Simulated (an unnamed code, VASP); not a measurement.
## One calculation of Y, two programs

```
CELL_PARAMETERS angstrom
1.72624 -2.97851 0.00000
1.72624 2.97851 0.00000
0.00000 0.00000 3.20235
ATOMIC_POSITIONS crystal
Y 0.00000 0.00000 0.00000
```

Alike in both runs: functional PBE; k mesh 6 × 6 × 4; occupations gaussian, width 0.1 eV; no spin polarisation.

The unnamed code relaxed the structure, and its values are those at the end. VASP's run is a single point on that final structure, the one shown.

|  | VASP | unnamed code |
| --- | --- | --- |
| version | VASP 6.6.1 | unnamed code |
| potentials or method | VASP PAW PBE potentials, release 64 (Y_sv) | scalar-relativistic, plane waves, PAW |
| plane-wave cutoff (eV) | 520 | 420 |
| valence electrons in the cell | 11 | 11 |

```tsv
	VASP	unnamed code	unnamed code less VASP
gap on the k mesh at the Fermi level (eV)	none	none	-
pressure (GPa)	0.0	0.1	+0.05
```

A gap of «none» marks a metal or a gap that the smearing closes. With one functional, cell and mesh, what is left measures potentials, basis and numerics.

The k mesh is coarse, so the values compare programs but aren't converged.

How long it took:

- unnamed code: 34 s of wall time on 1 thread of an Arm Neoverse N1, started by `dft run input.yaml --threads 1 --pin off --max-ram 2560MiB --backend cpu --events-out ev --progress --plain --runs-dir out`.

Each time is that of a single run on a shared host, so it is rough. The unnamed code's time covers its whole relaxation, of 13 steps. The unnamed code was a development build. These times show the scale of the cost.
